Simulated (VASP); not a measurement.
# Co (P6/mmm) in VASP: notebook

Co is run at these levels: PBEsol; tasks: single point.

All numbers are computed with VASP 6.6.1; they aren't measurements. Logs are shortened: lines on timing, memory, paths and dates and some standing lists are left out, and cuts for length are marked.

## (1) The cell of the first run

The structure is hexagonal, space group P6/mmm (No. 191). The conventional cell has a = 3.855 Å, b = 3.855 Å, c = 2.361 Å, α = 90.00°, β = 90.00°, γ = 120.00°. Co (site symmetry 6/mmm) has 14 Co at 2.36 to 2.52 Å within 3.1 Å. Within 2.9 Å of Co (site symmetry -6m2) lie 11 Co at 2.23 to 2.52 Å.

This isn't the form of Co at room conditions, which is hcp.

## (2) Single point, PBEsol

The input, INCAR:

```
SYSTEM = Co
PREC = Accurate
ENCUT = 520
EDIFF = 1E-7
ISMEAR = -1
SIGMA = 0.1
LREAL = .False.
LASPH = .True.
NELM = 100
ALGO = Normal
ISIF = 2
LWAVE = .False.
LCHARG = .False.
GGA = PS
NBANDS = 20
```

The input, KPOINTS:

```
regular mesh
0
Gamma
  9 9 13
  0 0 0
```

The input, POSCAR:

```
Co
1.0
    3.8548903590      0.0000000000      0.0000000000
   -1.9274451795      3.3384329797      0.0000000000
    0.0000000000      0.0000000000      2.3611187515
Co
3
Direct
    0.0000000000      1.0000000000      0.0000000000
    0.3333333333      0.6666666667      0.5000000000
    0.6666666667      0.3333333333      0.5000000000
```

Potentials or basis: VASP PAW PBE potentials, release 64 (Co).

Launch:

```sh
> cat potpaw_PBE.64/Co/POTCAR > POTCAR
> mpirun -np 1 vasp_std > vasp.out
```

OUTCAR:

```text
SYSTEM = Co
   PREC = Accurate
   ENCUT = 520
   EDIFF = 1E-7
   ISMEAR = -1
   LREAL = .False.
   LASPH = .True.
   NELM = 100
   ISIF = 2
   GGA = PS

 ion  position               nearest neighbor table
   1  0.000  0.000  0.000-   2 2.52   3 2.52   2 2.52   3 2.52   3 2.52   3 2.52   2 2.52   2 2.52
                             3 2.52   3 2.52   2 2.52   2 2.52
   2  0.333  0.667  0.500-   3 2.23   3 2.23   3 2.23   1 2.52   1 2.52   1 2.52   1 2.52   1 2.52
                             1 2.52
   3  0.667  0.333  0.500-   2 2.23   2 2.23   2 2.23   1 2.52   1 2.52   1 2.52   1 2.52   1 2.52
                             1 2.52

  LATTYP: Found a hexagonal cell.
 ALAT       =     3.8548903590
 C/A-ratio  =     0.6124995867

  Lattice vectors:

 A1 = (   3.8548903590,   0.0000000000,   0.0000000000)
 A2 = (  -1.9274451795,   3.3384329797,   0.0000000000)
 A3 = (   0.0000000000,   0.0000000000,   2.3611187515)

Analysis of symmetry for initial positions (statically):
=====================================================================
 Subroutine PRICEL returns:
 Original cell was already a primitive cell.

 Routine SETGRP: Setting up the symmetry group for a
 hexagonal supercell.

 Subroutine GETGRP returns: Found 24 space group operations
 (whereof 24 operations were pure point group operations)
 out of a pool of 24 trial point group operations.

The static configuration has the point symmetry D_6h.

Analysis of symmetry for dynamics (positions and initial velocities):
=====================================================================
 Subroutine PRICEL returns:
 Original cell was already a primitive cell.

 Routine SETGRP: Setting up the symmetry group for a
 hexagonal supercell.

 Subroutine GETGRP returns: Found 24 space group operations
 (whereof 24 operations were pure point group operations)
 out of a pool of 24 trial point group operations.

The dynamic configuration has the point symmetry D_6h.

 Subroutine INISYM returns: Found 24 space group operations
 (whereof 24 operations are pure point group operations),
 and found     1 'primitive' translations

----------------------------------------------------------------------------------------

                                     Primitive cell

  volume of cell :      30.3859

  direct lattice vectors                    reciprocal lattice vectors
     3.854890359  0.000000000  0.000000000     0.259410750  0.149770866  0.000000000
    -1.927445180  3.338432980  0.000000000     0.000000000  0.299541733  0.000000000
[... 80 lines left out ...]
   ICHARG =      2    charge: 1-file 2-atom 10-const
   ISPIN  =      1    spin polarized calculation?
   LNONCOLLINEAR =      F non collinear calculations
   LSORBIT =      F    spin-orbit coupling
   LASPH  =      T    aspherical Exc in radial PAW
   ENCUT  =  520.0 eV  38.22 Ry    6.18 a.u.   7.17  7.17  4.39*2*pi/ulx,y,z
   NELM   =    100;   NELMIN=  2; NELMDL= -5     # of ELM steps
   EDIFF  = 0.1E-06   stopping-criterion for ELM
   LREAL  =      F    real-space projection
   EDIFFG = 0.1E-05   stopping-criterion for IOM
   NSW    =      0    number of steps for IOM
   IBRION =     -1    ionic relax: 0-MD 1-quasi-New 2-CG
   NFREE  =      0    steps in history (QN), initial steepest desc. (CG)
   ISIF   =      2    stress and relaxation
   ISYM   =      2    0-nonsym 1-usesym 2-fastsym
   POTIM  = 0.5000    time-step for ionic-motion
   TEBEG  =    0.0;   TEEND  =   0.0 temperature during run
   PSTRESS=    0.0 pullay stress
   NELECT =      27.0000    total number of electrons
   NUPDOWN=      -1.0000    fix difference up-down
   EMIN   =  10.00;   EMAX   =-10.00  energy-range for DOS
   EFERMI =   0.00;   METHOD = LEGACY
   ISMEAR =    -1;   SIGMA  =   0.10  broadening in eV -4-tet -1-fermi 0-gaus
   EFERMI_NEDOS =   21; number of points for ismear=-14 and -15
   IALGO  =     38    algorithm
   IMIX   =      4    mixing-type and parameters
     AMIX     =   0.40;   BMIX     =  1.00
     AMIX_MAG =   1.60;   BMIX_MAG =  1.00
  volume/ion in A,a.u.               =      10.13        68.35
  Fermi-wavevector in a.u.,A,eV,Ry     =   1.573881  2.974204 33.703014  2.477102
  Thomas-Fermi vector in A             =   2.675099
   LORBIT       =      0    0 simple, 1 ext, 2 COOP (PROOUT), +10 PAW based schemes
   GGA     = PS    functional components
   LHFCALC =     F    Hartree Fock is set to
   AEXX    =    0.0000 exact exchange contribution
   IVDW    =     0    specifies the selected vdW correction
   LEPSILON=     F    determine dielectric tensor
   LRPA    =     F    only Hartree local field effects (RPA)
 non-spin polarized calculation
  energy-cutoff  :      520.00
  volume of cell :       30.39
 maximum number of plane-waves:       843
 NGX is ok and might be reduce to    30
   NGX = 15   NGY = 15   NGZ =  9

 number of electron      26.9999975 magnetization

 Free energy of the ion-electron system (eV)
  ---------------------------------------------------
  ext. energy  EPLUGINS =         0.00000000
  ---------------------------------------------------
  free energy    TOTEN  =       -22.37046858 eV

  energy without entropy =      -22.08610612  energy(sigma->0) =      -22.22828735

 E-fermi :  11.0511     XC(G=0): -13.9982

 val. band max:       11.0499603088   @ k =   0.1111   0.1111   0.2308
 cond. band min:      11.0525819941   @ k =   0.2222   0.2222   0.0769
 fundamental gap:      0.0026216853
 Fermi energy:        11.0511001023

 k-point     1 :       0.0000    0.0000    0.0000
  band No.  band energies     occupation
      1       1.7340      2.00000
      2       6.6240      2.00000
      3       7.9893      2.00000
      4       7.9893      2.00000
      5       7.9950      2.00000
      6       7.9950      2.00000
[... 541 lines left out ...]
     19      23.8894      0.00000
     20      24.0517      0.00000

 [... further k-points ...]
[... 5 lines left out ...]
  --------------------------------------------------------------------------------------
  -------------------------------------------------------------------------------------
  Total       -0.1955330     -0.1955330     -0.2057919      0.0000000      0.0000000     -0.0000000
  in kB      -10.3099860    -10.3099860    -10.8509125      0.0000000      0.0000000     -0.0000000
  external PRESSURE =     -10.4902948 kB  Pullay stress =       0.0000000 kB

 VOLUME and BASIS-vectors are now :
 -----------------------------------------------------------------------------
  energy-cutoff  :      520.00
  volume of cell :       30.39
      direct lattice vectors                 reciprocal lattice vectors
     3.854890359  0.000000000  0.000000000     0.259410750  0.149770866  0.000000000
    -1.927445180  3.338432980  0.000000000     0.000000000  0.299541733  0.000000000
     0.000000000  0.000000000  2.361118751     0.000000000  0.000000000  0.423528041

 POSITION                                       TOTAL-FORCE (eV/Angst)
 -----------------------------------------------------------------------------------
      0.00000      0.00000      0.00000        -0.000000      0.000000      0.000000
     -0.00000      2.22562      1.18056        -0.000000     -0.000000      0.000000
      1.92745      1.11281      1.18056         0.000000     -0.000000     -0.000000
 -----------------------------------------------------------------------------------
    total drift:                               -0.000000      0.000000      0.000000

  FREE ENERGIE OF THE ION-ELECTRON SYSTEM (eV)
  ---------------------------------------------------
  free  energy   TOTEN  =       -22.3704685771 eV

  energy  without entropy=      -22.0861061202  energy(sigma->0) =      -22.22828735
```

OSZICAR:

```text
N       E                     dE             d eps       ncg     rms          rms(c)
DAV:   1     0.159155112681E+03    0.15916E+03   -0.11748E+04  3440   0.177E+03
DAV:   2    -0.195471085283E+02   -0.17870E+03   -0.17037E+03  3360   0.323E+02
DAV:   3    -0.265075038129E+02   -0.69604E+01   -0.66583E+01  3624   0.916E+01
DAV:   4    -0.266134172750E+02   -0.10591E+00   -0.10585E+00  4624   0.975E+00
DAV:   5    -0.266155101740E+02   -0.20929E-02   -0.20928E-02  4116   0.125E+00    0.200E+01
DAV:   6    -0.250869934647E+02    0.15285E+01   -0.43550E+01  3616   0.102E+02    0.200E+01
DAV:   7    -0.317342498326E+02   -0.66473E+01   -0.55501E+01  3844   0.160E+02    0.362E+01
DAV:   8    -0.223711525792E+02    0.93631E+01   -0.27315E+01  3988   0.669E+01    0.257E+00
DAV:   9    -0.223922803762E+02   -0.21128E-01   -0.70305E-01  3440   0.101E+01    0.130E+00
DAV:  10    -0.223716290532E+02    0.20651E-01   -0.32430E-02  4620   0.227E+00    0.492E-01
DAV:  11    -0.223704528562E+02    0.11762E-02   -0.32051E-03  3536   0.720E-01    0.228E-01
DAV:  12    -0.223705355419E+02   -0.82686E-04   -0.71246E-04  5340   0.343E-01    0.181E-01
DAV:  13    -0.223704803451E+02    0.55197E-04   -0.51216E-04  4032   0.316E-01    0.656E-02
DAV:  14    -0.223704693074E+02    0.11038E-04   -0.57777E-05  4828   0.102E-01    0.127E-02
DAV:  15    -0.223704688878E+02    0.41967E-06   -0.57203E-06  3944   0.367E-02    0.941E-03
DAV:  16    -0.223704684689E+02    0.41887E-06   -0.15499E-06  3632   0.186E-02    0.163E-03
DAV:  17    -0.223704685939E+02   -0.12498E-06   -0.63368E-08  1868   0.357E-03    0.125E-03
DAV:  18    -0.223704685771E+02    0.16787E-07   -0.11236E-08  1840   0.138E-03
   1 F= -.22370469E+02 E0= -.22228287E+02  d E =-.284362E+00
```

It took 34 s on 1 thread of Intel Xeon 6975P-C (Granite Rapids), shared host; peak memory 0.17 GiB.

What came out:

* Free energy: -22.3705 eV
* Pressure: -1.0 GPa
* Band gap on the k mesh: zero (an odd number of electrons rules out a gap without spin polarisation)

Caveat: the PAW data sets were made with another functional, which shifts forces and pressure a little; the run has no spin polarisation. Spin polarisation is off, so any magnetic state and its effect on volume and gap are missing.

## (3) Single point, PBEsol (8.91 Å³/atom)

This run uses another cell than the first one, of 8.91 Å³/atom.

The input, INCAR:

```
SYSTEM = Co
ALGO = Normal ; EDIFF = 1E-6
ENCUT = 520 ; GGA = PS
ISIF = 2 ; ISMEAR = -1
LASPH = .TRUE. ; LCHARG = .FALSE.
LREAL = .FALSE. ; LWAVE = .FALSE.
NBANDS = 20 ; NELM = 60
PREC = Accurate ; SIGMA = 0.1
```

The input, KPOINTS:

```
k-points
0
G
  11 11 15
  0 0 0
```

The input, POSCAR:

```
Co
1.0
    3.6940796426      0.0000000000      0.0000000000
   -1.8470398213      3.1991668141      0.0000000000
    0.0000000000      0.0000000000      2.2626222542
Co
3
Direct
    0.0000000000      1.0000000000      0.0000000000
    0.3333333333      0.6666666667      0.5000000000
    0.6666666667      0.3333333333      0.5000000000
```

Potentials or basis: VASP PAW PBE potentials, release 64 (Co).

Launch:

```sh
> cat potpaw_PBE.64/Co/POTCAR > POTCAR
> mpirun -np 1 vasp_std > vasp.out
```

It took 41 s on 1 thread of Intel Xeon 6975P-C (Granite Rapids), shared host; peak memory 0.18 GiB.

It converged, with:

- Free energy: -21.9319 eV
- Pressure: 44.8 GPa
- Band gap on the k mesh: zero (an odd number of electrons rules out a gap without spin polarisation)

Stress tensor (GPa, compression positive):
```
45.53  0.00  0.00
 0.00 45.53  0.00
 0.00  0.00 43.44
```

Levels at points of the mesh, in eV from the Fermi level:
```
           k point  band 12  band 13  band 14  band 15  band 16  band 17
(0.00, 0.00, 0.00)    -1.24    -1.21    -1.21     0.58     0.58     8.02
```

Caveat: the cell stands under pressure; the PAW data sets were made with another functional, which shifts forces and pressure a little; the run has no spin polarisation.

## (4) Single point, PBEsol (9.32 Å³/atom)

This run uses another cell than the first one, of 9.32 Å³/atom.

The input, INCAR:

```
ALGO = Normal ; EDIFF = 1E-6
ENCUT = 520 ; GGA = PS
ISIF = 2 ; ISMEAR = -1
LASPH = True ; LCHARG = True
LELF = True ; LREAL = False
LVHAR = True ; LWAVE = False
NBANDS = 20 ; NELM = 60
PREC = Accurate ; SIGMA = 0.1
```

The input, KPOINTS:

```
k-points
0
Gamma
  11 11 15
```

The input, POSCAR:

```
Co
1.0
    3.7492232895      0.0000000000      0.0000000000
   -1.8746116448      3.2469226131      0.0000000000
    0.0000000000      0.0000000000      2.2963977151
Co
3
Direct
    0.0000000000      1.0000000000      0.0000000000
    0.3333333333      0.6666666667      0.5000000000
    0.6666666667      0.3333333333      0.5000000000
```

Potentials or basis: VASP PAW PBE potentials, release 64 (Co).

Launch:

```sh
> cat potpaw_PBE.64/Co/POTCAR > POTCAR
> mpirun -np 1 vasp_std > vasp.out
```

OUTCAR:

```text
EDIFF = 1E-6
   ENCUT = 520
   GGA = PS
   ISIF = 2
   ISMEAR = -1
   LASPH = True
   LREAL = False
   NELM = 60
   PREC = Accurate

 ion  position               nearest neighbor table
   1  0.000  0.000  0.000-   2 2.45   3 2.45   2 2.45   3 2.45   2 2.45   2 2.45   3 2.45   3 2.45
                             3 2.45   3 2.45   2 2.45   2 2.45
   2  0.333  0.667  0.500-   3 2.16   3 2.16   3 2.16   1 2.45   1 2.45   1 2.45   1 2.45   1 2.45
                             1 2.45
   3  0.667  0.333  0.500-   2 2.16   2 2.16   2 2.16   1 2.45   1 2.45   1 2.45   1 2.45   1 2.45
                             1 2.45

  LATTYP: Found a hexagonal cell.
 ALAT       =     3.7492232895
 C/A-ratio  =     0.6124995867

  Lattice vectors:

 A1 = (   3.7492232895,   0.0000000000,   0.0000000000)
 A2 = (  -1.8746116448,   3.2469226131,   0.0000000000)
 A3 = (   0.0000000000,   0.0000000000,   2.2963977151)

Analysis of symmetry for initial positions (statically):
=====================================================================
 Subroutine PRICEL returns:
 Original cell was already a primitive cell.

[... 165 lines left out ...]
  ext. energy  EPLUGINS =         0.00000000
  ---------------------------------------------------
  free energy    TOTEN  =       -22.19692663 eV

  energy without entropy =      -21.94089364  energy(sigma->0) =      -22.06891014

 E-fermi :  12.4550     XC(G=0): -14.5119

 val. band max:       12.4544570931   @ k =   0.1818   0.0000   0.2000
 cond. band min:      12.4556733886   @ k =   0.3636   0.2727   0.2667
 fundamental gap:      0.0012162955
 Fermi energy:        12.4549609767

 k-point     1 :       0.0000    0.0000    0.0000
  band No.  band energies     occupation
      1       2.5528      2.00000
      2       7.4709      2.00000
      3       9.0229      2.00000
      4       9.0229      2.00000
      5       9.0274      2.00000
      6       9.0274      2.00000
[... 541 lines left out ...]
     19      21.9858      0.00000
     20      23.6905      0.00000

 [... further k-points ...]
[... 5 lines left out ...]
  --------------------------------------------------------------------------------------
  -------------------------------------------------------------------------------------
  Total        4.5957107      4.5957107      4.4065022     -0.0000000      0.0000000     -0.0000000
  in kB      263.3922031    263.3922031    252.5481698     -0.0000000      0.0000000     -0.0000000
  external PRESSURE =     259.7775253 kB  Pullay stress =       0.0000000 kB

 VOLUME and BASIS-vectors are now :
 -----------------------------------------------------------------------------
  energy-cutoff  :      520.00
  volume of cell :       27.96
      direct lattice vectors                 reciprocal lattice vectors
     3.749223290  0.000000000  0.000000000     0.266721911  0.153991967  0.000000000
    -1.874611645  3.246922613  0.000000000     0.000000000  0.307983934  0.000000000
     0.000000000  0.000000000  2.296397715     0.000000000  0.000000000  0.435464638

 POSITION                                       TOTAL-FORCE (eV/Angst)
 -----------------------------------------------------------------------------------
      0.00000      0.00000      0.00000         0.000000      0.000000      0.000000
     -0.00000      2.16462      1.14820        -0.000000      0.000000     -0.000000
      1.87461      1.08231      1.14820         0.000000      0.000000      0.000000
 -----------------------------------------------------------------------------------
    total drift:                               -0.000000      0.000000     -0.000000

  FREE ENERGIE OF THE ION-ELECTRON SYSTEM (eV)
  ---------------------------------------------------
  free  energy   TOTEN  =       -22.1969266279 eV

  energy  without entropy=      -21.9408936448  energy(sigma->0) =      -22.06891014
```

stdout:

```text
POSCAR found type information on POSCAR Co
 POSCAR found :  1 types and       3 ions
 scaLAPACK will be used
 -----------------------------------------------------------------------------
|                                                                             |
|                                                                             |
|     You enforced a specific xc type in the INCAR file but a different       |
|     I HOPE YOU KNOW WHAT YOU ARE DOING!                                     |
|                                                                             |
 -----------------------------------------------------------------------------

 LDA part: xc-table for (Slater+PW92), standard interpolation
 POSCAR, INCAR and KPOINTS ok, starting setup
 FFT: planning ... GRIDC
 FFT: planning ... GRID_SOFT
 FFT: planning ... GRID
 WAVECAR not read
 entering main loop
```

Run time: 34 s. Hardware: 1 thread of Intel Xeon 6975P-C (Granite Rapids), shared host; peak memory 0.18 GiB.

What came out:

```
Free energy            : -22.1969 eV
Pressure               : 26.0 GPa
Band gap on the k mesh : zero (an odd number of electrons rules out a gap without spin polarisation)
```

Stress tensor (GPa, compression positive):
```
26.34  0.00  0.00
 0.00 26.34  0.00
 0.00  0.00 25.25
```

Caveat: the cell stands under pressure; the PAW data sets were made with another functional, which shifts forces and pressure a little; the run has no spin polarisation. Spin polarisation is off, so any magnetic state and its effect on volume and gap are missing.

## (5) The runs side by side

| cell | k mesh | gap on the mesh (eV) | pressure (GPa) |
| --- | --- | --- | --- |
| a = 3.855, b = 3.855, c = 2.361 Å, angles 90.0, 90.0, 120.0°, 3 atoms | 9 × 9 × 13 | none | -1.0 |
| a = 3.694, b = 3.694, c = 2.263 Å, angles 90.0, 90.0, 120.0°, 3 atoms | 11 × 11 × 15 | none | 44.8 |
| a = 3.749, b = 3.749, c = 2.296 Å, angles 90.0, 90.0, 120.0°, 3 atoms | 11 × 11 × 15 | none | 26.0 |

Alike in all rows: task single point; level PBEsol; potentials or basis VASP PAW PBE potentials, release 64 (Co); no spin polarisation; cutoff (eV) 520; smearing fermi-dirac 0.1 eV.

Caveats: the PAW data sets were made with another functional, which shifts forces and pressure a little; the run has no spin polarisation; the cell stands under pressure (at least some runs).

Total energies depend on the potentials used, so only differences within one code and one set of settings carry meaning.
